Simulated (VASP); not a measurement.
# SnTe (Fm-3m) in VASP: a series of runs

SnTe is run at these levels: PBEsol; tasks: single point, relaxation of cell and atoms.

All numbers are computed with VASP 6.6.1; they aren't measurements. Logs are shortened: lines on timing, memory, paths and dates and some standing lists are left out, and cuts for length are marked.

## Step 1: The cell of the first run

The structure is cubic, space group Fm-3m (No. 225). Conventional cell: a = 6.288 Å, b = 6.288 Å, c = 6.288 Å, α = 90.00°, β = 90.00°, γ = 90.00°. Sn (site symmetry m-3m) has 6 Te at 3.14 Å within 4.1 Å. Within 4.1 Å of Te (site symmetry m-3m) lie 6 Sn at 3.14 Å.

## Step 2: Single point, PBEsol

The input, INCAR:

```
ALGO     = Normal         # electronic algorithm
EDIFF    = 1E-6           # SCF threshold, eV
ENCUT    = 500            # plane-wave cutoff, eV
GGA      = PS             # functional
GGA_COMPAT= F            
ISIF     = 2              # what is computed and relaxed
ISMEAR   = 0              # smearing method
LASPH    = T              # aspherical terms in the spheres
LCHARG   = T              # write CHGCAR
LELF     = T              # ELF
LREAL    = F              # projectors in reciprocal space
LVHAR    = T            
LWAVE    = F              # write WAVECAR
NBANDS   = 17             # bands
NELM     = 120            # most SCF steps
PREC     = Accurate       # precision mode
SIGMA    = 0.01           # smearing width, eV
```

The input, KPOINTS:

```
k-points
0
Gamma
  8 8 8
```

The input, POSCAR:

```
SnTe
1.0
    0.0000000000      3.1442237284      3.1442237284
    3.1442237284      0.0000000000      3.1442237284
    3.1442237284      3.1442237284      0.0000000000
Sn Te
1 1
Direct
    0.0000000000      0.0000000000      0.0000000000
    0.5000000000      0.5000000000      0.5000000000
```

Potentials or basis: VASP PAW PBE potentials, release 64 (Sn_d, Te).

Command:

```bash
> cat potpaw_PBE.64/Sn_d/POTCAR potpaw_PBE.64/Te/POTCAR > POTCAR
> mpirun -np 1 vasp_std > vasp.out
```

OUTCAR:

```text
EDIFF = 1E-6
   ENCUT = 500
   GGA = PS
   ISIF = 2
   ISMEAR = 0
   LASPH = T
   LREAL = F
   NELM = 120
   PREC = Accurate

 ion  position               nearest neighbor table
   1  0.000  0.000  0.000-   2 3.14   2 3.14   2 3.14   2 3.14   2 3.14   2 3.14
   2  0.500  0.500  0.500-   1 3.14   1 3.14   1 3.14   1 3.14   1 3.14   1 3.14

  LATTYP: Found a face centered cubic cell.
 ALAT       =     6.2884474568

  Lattice vectors:

 A1 = (   0.0000000000,   3.1442237284,   3.1442237284)
 A2 = (   3.1442237284,   0.0000000000,   3.1442237284)
 A3 = (   3.1442237284,   3.1442237284,   0.0000000000)

Analysis of symmetry for initial positions (statically):
=====================================================================
 Subroutine PRICEL returns:
 Original cell was already a primitive cell.

 Routine SETGRP: Setting up the symmetry group for a
 face centered cubic supercell.

 Subroutine GETGRP returns: Found 48 space group operations
 (whereof 48 operations were pure point group operations)
 out of a pool of 48 trial point group operations.

The static configuration has the point symmetry O_h .

Analysis of symmetry for dynamics (positions and initial velocities):
=====================================================================
 Subroutine PRICEL returns:
 Original cell was already a primitive cell.

 Routine SETGRP: Setting up the symmetry group for a
 face centered cubic supercell.

 Subroutine GETGRP returns: Found 48 space group operations
 (whereof 48 operations were pure point group operations)
 out of a pool of 48 trial point group operations.

The dynamic configuration has the point symmetry O_h .

 Subroutine INISYM returns: Found 48 space group operations
 (whereof 48 operations are pure point group operations),
 and found     1 'primitive' translations

----------------------------------------------------------------------------------------

                                     Primitive cell

  volume of cell :      62.1685

  direct lattice vectors                    reciprocal lattice vectors
     0.000000000  3.144223728  3.144223728    -0.159021763  0.159021763  0.159021763
     3.144223728  0.000000000  3.144223728     0.159021763 -0.159021763  0.159021763
     3.144223728  3.144223728  0.000000000     0.159021763  0.159021763 -0.159021763

  length of vectors
     4.446603840  4.446603840  4.446603840     0.275433773  0.275433773  0.275433773

  position of ions in fractional coordinates (direct lattice)
     0.000000000  0.000000000  0.000000000
     0.500000000  0.500000000  0.500000000
[... 77 lines left out ...]
   EDIFF  = 0.1E-05   stopping-criterion for ELM
   LREAL  =      F    real-space projection
   EDIFFG = 0.1E-04   stopping-criterion for IOM
   NSW    =      0    number of steps for IOM
   IBRION =     -1    ionic relax: 0-MD 1-quasi-New 2-CG
   NFREE  =      0    steps in history (QN), initial steepest desc. (CG)
   ISIF   =      2    stress and relaxation
   ISYM   =      2    0-nonsym 1-usesym 2-fastsym
   POTIM  = 0.5000    time-step for ionic-motion
   TEBEG  =    0.0;   TEEND  =   0.0 temperature during run
   PSTRESS=    0.0 pullay stress
   NELECT =      20.0000    total number of electrons
   NUPDOWN=      -1.0000    fix difference up-down
   EMIN   =  10.00;   EMAX   =-10.00  energy-range for DOS
   EFERMI =   0.00;   METHOD = LEGACY
   ISMEAR =     0;   SIGMA  =   0.01  broadening in eV -4-tet -1-fermi 0-gaus
   EFERMI_NEDOS =   21; number of points for ismear=-14 and -15
   IALGO  =     38    algorithm
   IMIX   =      4    mixing-type and parameters
     AMIX     =   0.40;   BMIX     =  1.00
     AMIX_MAG =   1.60;   BMIX_MAG =  1.00
  volume/ion in A,a.u.               =      31.08       209.77
  Fermi-wavevector in a.u.,A,eV,Ry     =   1.121747  2.119794 17.120418  1.258315
  Thomas-Fermi vector in A             =   2.258402
   LORBIT       =      0    0 simple, 1 ext, 2 COOP (PROOUT), +10 PAW based schemes
   GGA     = PS    functional components
   LHFCALC =     F    Hartree Fock is set to
   AEXX    =    0.0000 exact exchange contribution
   IVDW    =     0    specifies the selected vdW correction
   LEPSILON=     F    determine dielectric tensor
   LRPA    =     F    only Hartree local field effects (RPA)
 non-spin polarized calculation
 Gauss-broadening in eV      SIGMA  =   0.01
  energy-cutoff  :      500.00
  volume of cell :       62.17
 maximum number of plane-waves:      1604
   NGX = 17   NGY = 17   NGZ = 17

 number of electron      20.0000012 magnetization

 Free energy of the ion-electron system (eV)
  ---------------------------------------------------
  ext. energy  EPLUGINS =         0.00000000
  ---------------------------------------------------
  free energy    TOTEN  =        -8.33785416 eV

  energy without entropy =       -8.33785416  energy(sigma->0) =       -8.33785416

 E-fermi :   6.8893     XC(G=0):  -9.6821

 val. band max:        6.8273726498   @ k =   0.5000   0.0000   0.0000
 cond. band min:       6.9883555255   @ k =   0.5000   0.0000   0.0000
 fundamental gap:      0.1609828757
 Fermi energy:         6.8893114215

 k-point     1 :       0.0000    0.0000    0.0000
  band No.  band energies     occupation
      1     -14.9067      2.00000
      2     -14.9067      2.00000
      3     -14.8993      2.00000
      4     -14.8993      2.00000
      5     -14.8993      2.00000
      6      -5.9840      2.00000
[... 457 lines left out ...]
      4     -14.8940      2.00000
      5     -14.8906      2.00000
      6      -4.4931      2.00000
[... 9 lines left out ...]
     16      16.2691      0.00000
     17      16.3334      0.00000

 [... further k-points ...]

------------------------ aborting loop because EDIFF is reached ----------------------------------------

  FORCE on cell =-STRESS in cart. coord.  units (eV):
  Direction    XX          YY          ZZ          XY          YZ          ZX
  --------------------------------------------------------------------------------------
  -------------------------------------------------------------------------------------
  Total       -0.0064881     -0.0064881     -0.0064881      0.0000000     -0.0000000     -0.0000000
  in kB       -0.1672088     -0.1672088     -0.1672088      0.0000000     -0.0000000     -0.0000000
  external PRESSURE =      -0.1672088 kB  Pullay stress =       0.0000000 kB

 VOLUME and BASIS-vectors are now :
 -----------------------------------------------------------------------------
  energy-cutoff  :      500.00
  volume of cell :       62.17
      direct lattice vectors                 reciprocal lattice vectors
     0.000000000  3.144223728  3.144223728    -0.159021763  0.159021763  0.159021763
     3.144223728  0.000000000  3.144223728     0.159021763 -0.159021763  0.159021763
     3.144223728  3.144223728  0.000000000     0.159021763  0.159021763 -0.159021763

 POSITION                                       TOTAL-FORCE (eV/Angst)
 -----------------------------------------------------------------------------------
      0.00000      0.00000      0.00000         0.000000      0.000000      0.000000
      3.14422      3.14422      3.14422         0.000000      0.000000      0.000000
 -----------------------------------------------------------------------------------
    total drift:                                0.000000     -0.000000     -0.000000

  FREE ENERGIE OF THE ION-ELECTRON SYSTEM (eV)
  ---------------------------------------------------
  free  energy   TOTEN  =        -8.3378541555 eV

  energy  without entropy=       -8.3378541555  energy(sigma->0) =       -8.33785416
```

stdout:

```text
POSCAR found type information on POSCAR SnTe
 POSCAR found :  2 types and       2 ions
 scaLAPACK will be used
 -----------------------------------------------------------------------------
|                                                                             |
|                                                                             |
|     You enforced a specific xc type in the INCAR file but a different       |
|     I HOPE YOU KNOW WHAT YOU ARE DOING!                                     |
|                                                                             |
 -----------------------------------------------------------------------------

 LDA part: xc-table for (Slater+PW92), standard interpolation
 POSCAR, INCAR and KPOINTS ok, starting setup
 FFT: planning ... GRIDC
 FFT: planning ... GRID_SOFT
 FFT: planning ... GRID
 WAVECAR not read
 entering main loop
```

It took 22 s on 1 thread of Intel Xeon 8481C, shared host; peak memory 0.19 GiB.

Results:

- Free energy: -8.3379 eV
- Pressure: 0.0 GPa
- Band gap on the k mesh: 0.16 eV

Caveat: semilocal functionals underestimate gaps, and a narrow one can read as zero; the PAW data sets were made with another functional, which shifts forces and pressure a little; spin-orbit coupling is left out, which moves the levels of the heavy elements.

## Step 3: Relaxation of cell and atoms, PBEsol

This run uses another cell than the first one, of 31.55 Å³/atom.

The input, INCAR:

```
SYSTEM = SnTe
  ALGO = Normal
  EDIFF = 1E-7
  EDIFFG = -0.002
  ENCUT = 500
  GGA = PS
  GGA_COMPAT = .False.
  IBRION = 2
  ISIF = 3
  ISMEAR = 0
  LASPH = .True.
  LCHARG = .False.
  LREAL = .False.
  LWAVE = .False.
  NELM = 120
  NELMIN = 4
  NSW = 100
  PREC = Accurate
  SIGMA = 0.01
```

The input, KPOINTS:

```
k-points
0
Gamma
  8 8 8
  0 0 0
```

The input, POSCAR:

```
SnTe
1.0
    0.0000000000      3.1600000000      3.1600000000
    3.1600000000      0.0000000000      3.1600000000
    3.1600000000      3.1600000000      0.0000000000
Sn Te
1 1
Direct
    0.0000000000      0.0000000000      0.0000000000
    0.5000000000      0.5000000000      0.5000000000
```

Potentials or basis: VASP PAW PBE potentials, release 64 (Sn_d, Te).

Command:

```bash
> cat potpaw_PBE.64/Sn_d/POTCAR potpaw_PBE.64/Te/POTCAR > POTCAR
> mpirun -np 1 vasp_std > vasp.out
```

OUTCAR:

```text
SYSTEM = SnTe
   EDIFF = 1E-7
   EDIFFG = -0.002
   ENCUT = 500
   GGA = PS
   IBRION = 2
   ISIF = 3
   ISMEAR = 0
   LASPH = .True.
   LREAL = .False.
   NELM = 120
   NELMIN = 4
   NSW = 100
   PREC = Accurate

 ion  position               nearest neighbor table
   1  0.000  0.000  0.000-   2 3.16   2 3.16   2 3.16   2 3.16   2 3.16   2 3.16
   2  0.500  0.500  0.500-   1 3.16   1 3.16   1 3.16   1 3.16   1 3.16   1 3.16

  LATTYP: Found a face centered cubic cell.
 ALAT       =     6.3200000000

  Lattice vectors:

 A1 = (   0.0000000000,   3.1600000000,   3.1600000000)
 A2 = (   3.1600000000,   0.0000000000,   3.1600000000)
 A3 = (   3.1600000000,   3.1600000000,   0.0000000000)

Analysis of symmetry for initial positions (statically):
=====================================================================
[... 270 lines left out ...]
      6      -5.9848      2.00000
      7       2.1916      2.00000
      8       4.7320      2.00000
      9       4.7320      2.00000
     10       4.7320      2.00000
     11      10.2248      0.00000
     12      10.2248      0.00000
     13      10.2248      0.00000
     14      11.5853      0.00000
[... 377 lines left out ...]
      1     -14.9188      2.00000
      2     -14.9124      2.00000
      3     -14.8994      2.00000
      4     -14.8972      2.00000
      5     -14.8938      2.00000
      6      -4.4944      2.00000
      7      -1.1337      2.00000
      8       3.0681      2.00000
      9       3.4605      2.00000
     10       5.9428      2.00000
     11       7.3505      0.00000
     12       9.7948      0.00000
     13      10.4741      0.00000
     14      12.8358      0.00000

 [... further k-points ...]

------------------------ aborting loop because EDIFF is reached ----------------------------------------

  FORCE on cell =-STRESS in cart. coord.  units (eV):
  Direction    XX          YY          ZZ          XY          YZ          ZX
  --------------------------------------------------------------------------------------
  -------------------------------------------------------------------------------------
  Total        0.0015206      0.0015206      0.0015206      0.0000000      0.0000000      0.0000000
  in kB        0.0391810      0.0391810      0.0391810      0.0000000      0.0000000      0.0000000
  external PRESSURE =       0.0391810 kB  Pullay stress =       0.0000000 kB
[... 17 lines left out ...]
  FREE ENERGIE OF THE ION-ELECTRON SYSTEM (eV)
  ---------------------------------------------------
  free  energy   TOTEN  =        -8.3380148248 eV

  energy  without entropy=       -8.3380148248  energy(sigma->0) =       -8.33801482

 reached required accuracy - stopping structural energy minimisation
```

CONTCAR:

```text
SnTe
   1.00000000000000
    -0.0000000000000000    3.1444235877770015    3.1444235877770015
     3.1444235877770015   -0.0000000000000000    3.1444235877770015
     3.1444235877770015    3.1444235877770015   -0.0000000000000000
  Sn              Te
     1     1
Direct
     0.0000000000000000    0.0000000000000000    0.0000000000000000
     0.5000000000000000    0.5000000000000000    0.5000000000000000

  0.00000000E+00  0.00000000E+00  0.00000000E+00
  0.00000000E+00  0.00000000E+00  0.00000000E+00
```

It took 33 s on 1 thread of Intel Xeon 8481C, shared host; peak memory 0.22 GiB.

What came out:

```
Free energy                           : -8.3380 eV
Relaxed volume                        : 31.09 Å³/atom
Relaxed cell                          : a = 4.447 Å, b = 4.447 Å, c = 4.447 Å, α = 60.00°, β = 60.00°, γ = 60.00°
Space group after relaxing (to 0.1 Å) : Fm-3m (No. 225)
Energy gained by relaxing             : 1.0 meV/atom
Ionic steps                           : 3
Pressure after relaxing               : 0.0 GPa
Band gap on the k mesh                : 0.16 eV
```

The path:
| step | energy change (eV) | largest force (eV/Å) | pressure (GPa) | volume (Å³) |
| --- | --- | --- | --- | --- |
| 1 | 0.0000 | 0.0000 | -0.68 | 63.11 |
| 2 | -0.0018 | 0.0000 | 0.23 | 61.89 |
| 3 | -0.0020 | 0.0000 | 0.00 | 62.18 |

Final structure:
```
CELL_PARAMETERS angstrom
0.00000 3.14442 3.14442
3.14442 0.00000 3.14442
3.14442 3.14442 0.00000
ATOMIC_POSITIONS crystal
Sn 0.00000 0.00000 0.00000
Te 0.50000 0.50000 0.50000
```

Caveat: semilocal functionals underestimate gaps, and a narrow one can read as zero; the PAW data sets were made with another functional, which shifts forces and pressure a little; spin-orbit coupling is left out, which moves the levels of the heavy elements. A k mesh can miss the band edges.
